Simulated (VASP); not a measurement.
# BAs: single point with PBE+D3(BJ)

Slab: BAs, a slab with vacuum.

```xyz
4
Lattice="3.3753 0.0000 0.0000 -1.6876 2.9231 0.0000 0.0000 0.0000 17.5000" Properties=species:S:1:pos:R:3 pbc="T T T"
B     0.0000    1.9487    4.5000
B     0.0000    1.9487    7.7500
As    1.6876    0.9744    4.5000
As    1.6876    0.9744    7.7500
```

- Program: VASP 6.6.1
- Task: single point
- Functional: PBE
- Dispersion: D3(BJ)
- Potentials or basis: VASP PAW PBE potentials, release 64 (B, As)
- Cutoff: 420 eV
- k mesh: 9 × 9 × 1
- Occupations: gaussian, width 0.05 eV
- Spin: no spin polarisation

The largest force is 0.568 eV/Å. The band gap on the k mesh is 0.03 eV, indirect (least direct gap 0.11 eV). The dispersion energy per atom is -0.201 eV.

Forces in eV/Å, atoms in the order of the input:
```
B    0.000  0.000 -0.381
B    0.000  0.000  0.381
As   0.000  0.000 -0.568
As   0.000  0.000  0.568
```

Levels at points of the mesh, in eV from the valence-band top:
| k point | band 4 | band 5 | band 6 | band 7 | band 8 | band 9 | band 10 | band 11 | band 12 | band 13 |
| --- | --- | --- | --- | --- | --- | --- | --- | --- | --- | --- |
| (0.00, 0.00, 0.00) | -3.15 | -2.03 | -2.03 | -1.81 | -1.81 | 2.93 | 3.61 | 3.78 | 4.21 | 4.21 |

It took 73 s on 1 thread of Intel Xeon 8259CL, on a shared host, peak memory 0.25 GiB.
